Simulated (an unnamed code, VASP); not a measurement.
## SnSe: VASP beside the unnamed code

```
Sn Se
1.0
     2.12367   -5.90403    0.00000
     2.12367    5.90403    0.00000
     0.00000    0.00000    4.22886
Sn Se
2 2
Direct
  0.87410 0.12590 0.25000
  0.12590 0.87410 0.75000
  0.64510 0.35490 0.25000
  0.35490 0.64510 0.75000
```

Alike in both runs: task single point; functional HSE06; k mesh 4 × 4 × 4; no spin polarisation.

```csv
,VASP,unnamed code
version,VASP 6.6.1,unnamed code
potentials or method,"VASP PAW PBE potentials, release 64 (Sn_d, Se)","plane waves, PAW"
plane-wave cutoff (eV),520,420
occupations,"gaussian, width 0.01 eV",fixed
valence electrons in the cell,40,60
```

The unnamed code gave:

- gap on the k mesh at the Fermi level (eV): 0.86
- pressure (GPa): 0.4
- traceless stress, the component that is largest in VASP (GPa): -0.22
- rms of the force components (eV/Å): 0.032

Q: Estimate VASP's values.

A: gap on the k mesh at the Fermi level (eV): 0.86; pressure (GPa): 0.3; traceless stress, the component that is largest in VASP (GPa): -0.21; rms of the force components (eV/Å): 0.031.

Atom by atom the forces differ by 0.001 eV/Å (rms over components). VASP's potentials hold 40 valence electrons a cell and the unnamed code's 60, so a difference there can come from the potentials and not from the codes. The unnamed code's warnings: stress exchange threshold loose, stress scf threshold loose.

Time and hardware:

- unnamed code: 71 s of wall time on 4 threads (processor not recorded), started by `dft run input.yaml --threads 4 --pin off --max-ram 3686MiB --backend cpu --events-out ev --progress --plain --runs-dir out`.

Each run was timed once on a shared host, so it is rough. A run may also have computed things that aren't shown. The unnamed code was a development build. These times show the scale of the cost.
